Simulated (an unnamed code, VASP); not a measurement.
# One calculation of Ti2W, two programs

INCAR

```
SYSTEM = Ti2W
  PREC = Accurate
  ENCUT = 600
  EDIFF = 1E-6
  ISMEAR = 0
  SIGMA = 0.1
  LREAL = .False.
  LASPH = .True.
  NELM = 100
  ALGO = Fast
  ISIF = 3
  LWAVE = .False.
  LCHARG = .False.
  GGA = PE
  IBRION = 2
  NSW = 100
  EDIFFG = -0.01
```

File KPOINTS:

```
regular mesh
0
Gamma
  10 10 6
  0 0 0
```

File POSCAR:

```
Ti2W
1.0
    3.7327545623      0.0000000000      0.0000000000
    0.0000000000      3.7327545623      0.0000000000
    0.0000000000      0.0000000000      7.5152439524
Ti W
4 2
Direct
    0.0000000000      0.0000000000      0.0000000000
    0.5000000000      0.5000000000      0.0000000000
    0.0000000000      0.5000000000      0.3663287126
    0.5000000000      0.0000000000      0.6336712874
    0.0000000000      0.5000000000      0.7378497352
    0.5000000000      0.0000000000      0.2621502648
```

Input for the unnamed code:

```yaml
crystal:
  lattice:
    - [3.7327545623, 0.0, 0.0]
    - [0.0, 3.7327545623, 0.0]
    - [0.0, 0.0, 7.5152439524]
  atoms:
    - { symbol: Ti, position: [0.0, 0.0, 0.0] }
    - { symbol: Ti, position: [0.5, 0.5, 0.0] }
    - { symbol: Ti, position: [0.0, 0.5, 0.3663287126] }
    - { symbol: Ti, position: [0.5, 0.0, 0.6336712874] }
    - { symbol: W, position: [0.0, 0.5, 0.7378497352] }
    - { symbol: W, position: [0.5, 0.0, 0.2621502648] }
basis:
  ecutwfc: 420
kpoints:
  mp_grid: { grid: [10, 10, 6] }
hamiltonian:
  xc: pbe
scf:
  occupations: { method: gaussian, width: 0.1 }
output:
  forces: true
  stress: true
  eigenvalues: true
relax:
  adjacent_minimum: "off"
  f_tol: 0.01
  max_steps: 80
  cell: { stress_tol: 0.05 }
```

Alike in both runs: task relaxation of cell and atoms; functional PBE; k mesh 10 × 10 × 6; occupations gaussian, width 0.1 eV; no spin polarisation.

|  | VASP | unnamed code |
| --- | --- | --- |
| version | VASP 6.6.1 | unnamed code |
| potentials or method | VASP PAW PBE potentials, release 64 (Ti_sv, W_sv) | scalar-relativistic, plane waves, PAW |
| plane-wave cutoff (eV) | 600 | 420 |
| valence electrons in the cell | 76 | 76 |

|  | VASP | unnamed code | unnamed code less VASP |
| --- | --- | --- | --- |
| gap on the k mesh at the Fermi level, each at its own relaxed structure (eV) | none | none | - |
| relaxed volume (Å³/atom) | 17.43 | 17.44 | +0.004 |
| relaxed length of the cell vector where the two differ most in proportion (Å) | 7.465 | 7.459 | -0.0064 |

A gap of «none» marks a metal or a gap that the smearing closes.

Neither program's run includes spin-orbit coupling.

Run times:

- unnamed code: 199 s of wall time on 1 thread of an Arm Neoverse V2, started by `dft run input.yaml --threads 1 --pin off --max-ram 2560MiB --backend cpu --events-out ev --progress --plain --runs-dir out`.

Each run was timed once on a shared host, so it is rough. The unnamed code's time covers its whole relaxation, of 7 steps. The unnamed code was a development build.
